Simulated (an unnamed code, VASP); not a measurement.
# GaBiP4 in VASP and in the unnamed code

```xyz
6
Lattice="0.0000 4.0206 4.0206 4.0206 0.0000 4.0206 4.0206 4.0206 0.0000" Properties=species:S:1:pos:R:3 pbc="T T T"
Ga    2.0103    2.0103    2.0103
Bi    0.0000    0.0000    0.0000
P     3.2099    4.8313    3.2099
P     3.2099    3.2099    4.8313
P     4.8313    4.8313    4.8313
P     4.8313    3.2099    3.2099
```

Alike in both runs: functional PBE; k mesh 8 × 8 × 8; occupations gaussian, width 0.1 eV; no spin polarisation.

The unnamed code relaxed the structure, and its values are those at the end. VASP's run is a single point on that final structure, the one shown.

|  | VASP | unnamed code |
| --- | --- | --- |
| version | VASP 6.6.1 | unnamed code |
| potentials or method | VASP PAW PBE potentials, release 64 (Ga_d, Bi_d, P) | scalar-relativistic, plane waves, PAW |
| plane-wave cutoff (eV) | 520 | 420 |
| valence electrons in the cell | 48 | 48 |

```csv
,VASP,unnamed code,unnamed code less VASP
gap on the k mesh at the Fermi level (eV),none,none,-
pressure (GPa),-0.2,0.0,+0.21
rms of the force components (eV/Å),0.042,0.001,-0.0415
```

A gap of «none» marks a metal or a gap that the smearing closes. The functional is the same, so the differences come from potentials, cutoffs and numerics.

Neither program's run includes spin-orbit coupling.

Time and hardware:

- unnamed code: 23 s of wall time on 1 thread of an Arm Neoverse V2, started by `dft run input.yaml --threads 1 --pin off --max-ram 2560MiB --backend cpu --events-out ev --progress --plain --runs-dir out`.

Each run was timed once on a shared host, so it is rough. The unnamed code's time covers its whole relaxation, of 2 steps. The unnamed code was a development build. These times show the scale of the cost.
